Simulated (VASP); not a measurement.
# Si6HF in VASP: relaxation of the atoms with PBE+D3(BJ)

Aim: the relaxation of the atoms of Si6HF with PBE+D3(BJ).

All numbers are computed with VASP 6.6.1; they aren't measurements. Logs are shortened: lines on timing, memory, paths and dates and some standing lists are left out, and cuts for length are marked.

### Step 1. The cell of the first run

The cell holds a slab with vacuum, 32 atoms: a = 7.667 Å, b = 7.667 Å, c = 25.663 Å, α = 90.00°, β = 90.00°, γ = 90.00°.

### Step 2. Relaxation of the atoms, PBE+D3(BJ)

Input file INCAR:

```
ALGO = Normal ; DIPOL = 0.5 0.5 0.502
EDIFF = 1E-6 ; EDIFFG = -0.03
ENCUT = 520 ; GGA = PE
IBRION = 2 ; IDIPOL = 3
ISIF = 2 ; ISMEAR = 0
IVDW = 12 ; LASPH = T
LCHARG = F ; LDIPOL = T
LREAL = Auto ; LWAVE = F
NCORE = 2 ; NELM = 60
NSW = 90 ; PREC = Accurate
SIGMA = 0.05
```

Input file KPOINTS:

```
k-points
0
Gamma
  2 2 1
```

Input file POSCAR:

```
Si6HF
1.0
    7.6671877233      0.0000000000      0.0000000000
    0.0000000000      7.6671877233      0.0000000000
    0.0000000000      0.0000000000     25.6627005398
Si H F
24 4 4
Selective dynamics
Direct
    0.4065111020      0.2500000000      0.3703429413  F F F
    0.4065111020      0.7500000000      0.3703429413  F F F
    0.0934888980      0.2500000000      0.3703429413  F F F
    0.0934888980      0.7500000000      0.3703429413  F F F
    0.5000000000      0.5000000000      0.4231581197  F F F
    0.5000000000      0.0000000000      0.4231581197  F F F
    0.0000000000      0.5000000000      0.4231581197  F F F
    0.0000000000      0.0000000000      0.4231581197  F F F
    0.7500000000      0.5000000000      0.4759732982  F F F
    0.7500000000      0.0000000000      0.4759732982  F F F
    0.2500000000      0.5000000000      0.4759732982  F F F
    0.2500000000      0.0000000000      0.4759732982  F F F
    0.7500000000      0.7500000000      0.5287884766  T T T
    0.7500000000      0.2500000000      0.5287884766  T T T
    0.2500000000      0.7500000000      0.5287884766  T T T
    0.2500000000      0.2500000000      0.5287884766  T T T
    0.0000000000      0.7500000000      0.5816036550  T T T
    0.0000000000      0.2500000000      0.5816036550  T T T
    0.5000000000      0.7500000000      0.5816036550  T T T
    0.5000000000      0.2500000000      0.5816036550  T T T
    0.9065111020      0.0000000000      0.6344188335  T T T
    0.9065111020      0.5000000000      0.6344188335  T T T
    0.5934888980      0.0000000000      0.6344188335  T T T
    0.5934888980      0.5000000000      0.6344188335  T T T
    0.9716979760      0.0000000000      0.6882635174  T T T
    0.9716979760      0.5000000000      0.6882635174  T T T
    0.5283020240      0.0000000000      0.6882635174  T T T
    0.5283020240      0.5000000000      0.6882635174  T T T
    0.4774628016      0.2500000000      0.3117364826  T T T
    0.4774628016      0.7500000000      0.3117364826  T T T
    0.0225371984      0.2500000000      0.3117364826  T T T
    0.0225371984      0.7500000000      0.3117364826  T T T
```

Potentials or basis: VASP PAW PBE potentials, release 64 (Si, H, F).

Command:

```sh
cat potpaw_PBE.64/Si/POTCAR potpaw_PBE.64/H/POTCAR potpaw_PBE.64/F/POTCAR > POTCAR
mpirun -np 4 vasp_std > vasp.out
```

OUTCAR:

```text
EDIFF = 1E-6
   EDIFFG = -0.03
   ENCUT = 520
   GGA = PE
   IBRION = 2
   ISIF = 2
   ISMEAR = 0
   IVDW = 12
   LASPH = T
   LREAL = Auto
   NELM = 60
   NSW = 90
   PREC = Accurate
 IVDW          = 12

 ion  position               nearest neighbor table
   1  0.407  0.250  0.370-  29 1.60   3 2.40   6 2.45   5 2.45
   2  0.407  0.750  0.370-  30 1.60   4 2.40   6 2.45   5 2.45
   3  0.093  0.250  0.370-  31 1.60   1 2.40   8 2.45   7 2.45
   4  0.093  0.750  0.370-  32 1.60   2 2.40   8 2.45   7 2.45
   5  0.500  0.500  0.423-   9 2.35  11 2.35   1 2.45   2 2.45
   6  0.500  0.000  0.423-  10 2.35  12 2.35   1 2.45   2 2.45
[... 16 lines left out ...]
  23  0.593  0.000  0.634-  27 1.47  21 2.40  19 2.45  20 2.45
  24  0.593  0.500  0.634-  28 1.47  22 2.40  19 2.45  20 2.45
  25  0.972  0.000  0.688-  21 1.47
  26  0.972  0.500  0.688-  22 1.47
  27  0.528  0.000  0.688-  23 1.47
  28  0.528  0.500  0.688-  24 1.47
  29  0.477  0.250  0.312-   1 1.60
  30  0.477  0.750  0.312-   2 1.60
  31  0.023  0.250  0.312-   3 1.60
  32  0.023  0.750  0.312-   4 1.60

  LATTYP: Found a simple tetragonal cell.
 ALAT       =     7.6671877233
 C/A-ratio  =     3.3470812853

  Lattice vectors:

 A1 = (   7.6671877233,   0.0000000000,   0.0000000000)
 A2 = (   0.0000000000,   7.6671877233,   0.0000000000)
 A3 = (   0.0000000000,   0.0000000000,  25.6627005398)

Analysis of symmetry for initial positions (statically):
=====================================================================
 Subroutine PRICEL returns following result:

  LATTYP: Found a simple orthorhombic cell.
 ALAT       =     3.8335938616
 B/A-ratio  =     2.0000000000
 C/A-ratio  =     6.6941625707
[... 12 lines left out ...]
 Subroutine GETGRP returns: Found  4 space group operations
 (whereof  2 operations were pure point group operations)
 out of a pool of 16 trial point group operations.

The static configuration has the point symmetry C_1h.
 The point group associated with its full space group is C_2v.

Analysis of symmetry for dynamics (positions and initial velocities):
=====================================================================
 Subroutine PRICEL returns following result:

  LATTYP: Found a simple orthorhombic cell.
 ALAT       =     3.8335938616
 B/A-ratio  =     2.0000000000
 C/A-ratio  =     6.6941625707
[... 12 lines left out ...]
 Subroutine GETGRP returns: Found  4 space group operations
 (whereof  2 operations were pure point group operations)
 out of a pool of 16 trial point group operations.

The dynamic configuration has the point symmetry C_1h.
 The point group associated with its full space group is C_2v.

Analysis of constrained symmetry for selective dynamics:
=====================================================================
 Subroutine PRICEL returns following result:

  LATTYP: Found a simple orthorhombic cell.
 ALAT       =     3.8335938616
 B/A-ratio  =     2.0000000000
 C/A-ratio  =     6.6941625707
[... 12 lines left out ...]
 Subroutine GETGRP returns: Found  4 space group operations
 (whereof  2 operations were pure point group operations)
 out of a pool of 16 trial point group operations.

The constrained configuration has the point symmetry C_1h.
 The point group associated with its full space group is C_2v.

 Subroutine INISYM returns: Found  4 space group operations
 (whereof  2 operations are pure point group operations),
 and found     2 'primitive' translations

----------------------------------------------------------------------------------------

                                     Primitive cell

  volume of cell :     754.3008

  direct lattice vectors                    reciprocal lattice vectors
     0.000000000 -3.833593862  0.000000000     0.000000000 -0.260851837  0.000000000
     7.667187723  0.000000000  0.000000000     0.130425918  0.000000000  0.000000000
     0.000000000  0.000000000 25.662700540     0.000000000  0.000000000  0.038967060

  length of vectors
     3.833593862  7.667187723 25.662700540     0.260851837  0.130425918  0.038967060

  position of ions in fractional coordinates (direct lattice)
     0.500000000  0.406511102  0.370342941
     0.500000000  0.093488898  0.370342941
     0.000000000  0.500000000  0.423158120
     0.000000000  0.000000000  0.423158120
     0.000000000  0.750000000  0.475973298
     0.000000000  0.250000000  0.475973298
[... 8 lines left out ...]
     0.500000000  0.477462802  0.311736483
     0.500000000  0.022537198  0.311736483

  ion indices of the primitive-cell ions
   primitive index   ion index
                 1           1
                 2           3
                 3           5
                 4           7
                 5           9
                 6          11
[... 8 lines left out ...]
                15          29
                16          31

----------------------------------------------------------------------------------------

 KPOINTS: k-points

Automatic generation of k-mesh.
 Grid dimensions read from file:
 generate k-points for:    2    2    1

 Generating k-lattice:

  Cartesian coordinates                     Fractional coordinates (reciprocal lattice)
     0.065212959  0.000000000  0.000000000     0.500000000  0.000000000  0.000000000
     0.000000000  0.065212959  0.000000000     0.000000000  0.500000000  0.000000000
     0.000000000  0.000000000  0.038967060     0.000000000  0.000000000  1.000000000

  Length of vectors
     0.065212959  0.065212959  0.038967060

  Shift w.r.t. Gamma in fractional coordinates (k-lattice)
     0.000000000  0.000000000  0.000000000

 Subroutine IBZKPT returns following result:
 ===========================================

 Found      4 irreducible k-points:

 Following reciprocal coordinates:
            Coordinates               Weight
  0.000000  0.000000  0.000000      1.000000
  0.500000  0.000000  0.000000      1.000000
  0.000000  0.500000  0.000000      1.000000
  0.500000  0.500000  0.000000      1.000000
   k-points           NKPTS =      4   k-points in BZ     NKDIM =      4   number of bands    NBANDS=     82
   number of dos      NEDOS =    301   number of ions     NIONS =     32
   total plane-waves  NPLWV = 691200
   dimension x,y,z NGX =    60 NGY =   60 NGZ =  192
   dimension x,y,z NGXF=   120 NGYF=  120 NGZF=  384
   ions per type =              24   4   4
   NGX,Y,Z   is equivalent  to a cutoff of  13.01, 13.01, 12.44 a.u.
   NGXF,Y,Z  is equivalent  to a cutoff of  26.02, 26.02, 24.88 a.u.
 SYSTEM =  unknown system
   PREC   = accura    normal or accurate (medium, high low for compatibility)
   ISTART =      0    job   : 0-new  1-cont  2-samecut
   ICHARG =      2    charge: 1-file 2-atom 10-const
   ISPIN  =      1    spin polarized calculation?
   LNONCOLLINEAR =      F non collinear calculations
   LSORBIT =      F    spin-orbit coupling
   LASPH  =      T    aspherical Exc in radial PAW
   ENCUT  =  520.0 eV  38.22 Ry    6.18 a.u.  14.26 14.26 47.72*2*pi/ulx,y,z
   NELM   =     60;   NELMIN=  2; NELMDL= -5     # of ELM steps
   EDIFF  = 0.1E-05   stopping-criterion for ELM
   LREAL  =      T    real-space projection
   EDIFFG = -.3E-01   stopping-criterion for IOM
   NSW    =     90    number of steps for IOM
   IBRION =      2    ionic relax: 0-MD 1-quasi-New 2-CG
   NFREE  =      1    steps in history (QN), initial steepest desc. (CG)
   ISIF   =      2    stress and relaxation
   ISYM   =      2    0-nonsym 1-usesym 2-fastsym
   POTIM  = 0.5000    time-step for ionic-motion
   TEBEG  =    0.0;   TEEND  =   0.0 temperature during run
   PSTRESS=    0.0 pullay stress
   NELECT =     128.0000    total number of electrons
   NUPDOWN=      -1.0000    fix difference up-down
   EMIN   =  10.00;   EMAX   =-10.00  energy-range for DOS
   EFERMI =   0.00;   METHOD = LEGACY
   ISMEAR =     0;   SIGMA  =   0.05  broadening in eV -4-tet -1-fermi 0-gaus
   EFERMI_NEDOS =   21; number of points for ismear=-14 and -15
   IALGO  =     38    algorithm
   IMIX   =      4    mixing-type and parameters
     AMIX     =   0.40;   BMIX     =  1.00
     AMIX_MAG =   1.60;   BMIX_MAG =  1.00
  volume/ion in A,a.u.               =      47.14       318.14
  Fermi-wavevector in a.u.,A,eV,Ry     =   0.719372  1.359415  7.040954  0.517496
  Thomas-Fermi vector in A             =   1.808550
   LORBIT       =      0    0 simple, 1 ext, 2 COOP (PROOUT), +10 PAW based schemes
   GGA     = PE    functional components
   LHFCALC =     F    Hartree Fock is set to
   AEXX    =    0.0000 exact exchange contribution
   IVDW    =    12    specifies the selected vdW correction
   LEPSILON=     F    determine dielectric tensor
   LRPA    =     F    only Hartree local field effects (RPA)
 conjugate gradient relaxation of ions
 non-spin polarized calculation
 Gauss-broadening in eV      SIGMA  =   0.05
  energy-cutoff  :      520.00
  volume of cell :     1508.60
 maximum number of plane-waves:     40687
 NGX is ok and might be reduce to    60

--------------------------------------- Ionic step        1  -------------------------------------------

 number of electron     128.0000026 magnetization

 Free energy of the ion-electron system (eV)
  ---------------------------------------------------
  ext. energy  EPLUGINS =         0.00000000
  ---------------------------------------------------
  free energy    TOTEN  =      -161.51806295 eV

  energy without entropy =     -161.51806295  energy(sigma->0) =     -161.51806295

------------------------ aborting loop because EDIFF is reached ----------------------------------------

 Edisp (eV)   -5.95835

 E8    (eV) :    -2.5037
[... 195 lines left out ...]
  FREE ENERGIE OF THE ION-ELECTRON SYSTEM (eV)
  ---------------------------------------------------
  free  energy   TOTEN  =      -167.9309360546 eV

  energy  without entropy=     -167.9309360546  energy(sigma->0) =     -167.93093605

[... ionic steps 4 to 15 ...]

--------------------------------------- Ionic step       16  -------------------------------------------

 number of electron     128.0000028 magnetization

------------------------ aborting loop because EDIFF is reached ----------------------------------------
[... 135 lines left out ...]
--------------------------------------- Ionic step       18  -------------------------------------------

 number of electron     128.0000058 magnetization

 dipolmoment           0.000000      0.000000     -0.545603 electrons x Angstroem

 Free energy of the ion-electron system (eV)
  ---------------------------------------------------
  ext. energy  EPLUGINS =         0.00000000
  ---------------------------------------------------
  free energy    TOTEN  =      -162.12514884 eV

  energy without entropy =     -162.12514884  energy(sigma->0) =     -162.12514884

 E-fermi :  -1.2563     XC(G=0):  -3.8969

 val. band max:       -1.5403663978   @ k =   0.5000   0.0000   0.0000
 cond. band min:      -0.8066894247   @ k =   0.0000   0.0000   0.0000
 fundamental gap:      0.7336769731
 Fermi energy:        -1.2562878575

 k-point     1 :       0.0000    0.0000    0.0000
  band No.  band energies     occupation
      1     -26.2213      2.00000
      2     -26.2091      2.00000
      3     -26.1958      2.00000
      4     -26.1846      2.00000
      5     -13.3145      2.00000
      6     -12.3946      2.00000
[... 305 lines left out ...]
     75       1.5563      0.00000
     76       1.5563      0.00000
 [bands above 76 left out]

------------------------ aborting loop because EDIFF is reached ----------------------------------------

 vacuum level on the upper side and lower side of the slab       (xc-potential included)        -0.905         0.765

 Edisp (eV)   -5.99428

 E8    (eV) :    -2.5198

  FORCE on cell =-STRESS in cart. coord.  units (eV):
  Direction    XX          YY          ZZ          XY          YZ          ZX
  --------------------------------------------------------------------------------------
  -------------------------------------------------------------------------------------
  Total      -6.73080    -2.21208    -7.11454     0.00000     0.00000     0.00000
  in kB      -7.14830    -2.34929    -7.55584     0.00000     0.00000     0.00000
  external pressure =       -5.68 kB  Pullay stress =        0.00 kB
[... 47 lines left out ...]
  FREE ENERGIE OF THE ION-ELECTRON SYSTEM (eV)
  ---------------------------------------------------
  free  energy   TOTEN  =      -168.1194296153 eV

  energy  without entropy=     -168.1194296153  energy(sigma->0) =     -168.11942962

 reached required accuracy - stopping structural energy minimisation

 vacuum level on the upper side and lower side of the slab         2.940         4.654
```

Run time: 29 min. Hardware: 4 MPI ranks of AMD EPYC 9R14 (Zen 4), shared host; peak memory 0.53 GiB.

Results:

```
Free energy                : -168.1194 eV
Energy gained by relaxing  : 20.1 meV/atom
Ionic steps                : 18
Band gap on the k mesh     : 0.73 eV
Dispersion energy per atom : -0.187 eV
```

Step by step:
```csv
step,energy change (eV),largest force on free atoms (eV/Å),pressure (GPa)
1,0.0000,1.6518,-0.73
2,-0.4271,0.8580,-1.09
3,-0.4545,0.6678,-1.04
4,-0.5598,0.3971,-0.92
5,-0.5696,0.3522,-0.86
6,-0.5989,0.1860,-0.82
7,-0.6036,0.1578,-0.79
8,-0.6111,0.1172,-0.79
9,-0.6118,0.1380,-0.79
10,-0.6181,0.1041,-0.76
11,-0.6229,0.1440,-0.71
12,-0.6213,0.2377,-0.61
13,-0.6241,0.1755,-0.67
14,-0.6289,0.1560,-0.65
15,-0.6385,0.0992,-0.59
16,-0.6359,0.2305,-0.46
17,-0.6409,0.1407,-0.54
18,-0.6430,0.0300,-0.57
```

Final structure:
```
Si H F
1.0
     7.66719    0.00000    0.00000
     0.00000    7.66719    0.00000
     0.00000    0.00000   25.66270
Si H F
24 4 4
Direct
  0.40651 0.25000 0.37034
  0.40651 0.75000 0.37034
  0.09349 0.25000 0.37034
  0.09349 0.75000 0.37034
  0.50000 0.50000 0.42316
  0.50000 0.00000 0.42316
  0.00000 0.50000 0.42316
  0.00000 0.00000 0.42316
  0.75000 0.50000 0.47597
  0.75000 0.00000 0.47597
  0.25000 0.50000 0.47597
  0.25000 0.00000 0.47597
  0.75000 0.75000 0.52597
  0.75000 0.25000 0.52597
  0.25000 0.75000 0.53142
  0.25000 0.25000 0.53142
  0.99068 0.75000 0.58192
  0.99068 0.25000 0.58192
  0.50932 0.75000 0.58192
  0.50932 0.25000 0.58192
  0.90721 0.00000 0.62895
  0.90721 0.50000 0.62895
  0.59279 0.00000 0.62895
  0.59279 0.50000 0.62895
  0.97486 0.00000 0.68388
  0.97486 0.50000 0.68388
  0.52514 0.00000 0.68388
  0.52514 0.50000 0.68388
  0.48423 0.25000 0.31150
  0.48423 0.75000 0.31150
  0.01577 0.25000 0.31150
  0.01577 0.75000 0.31150
```
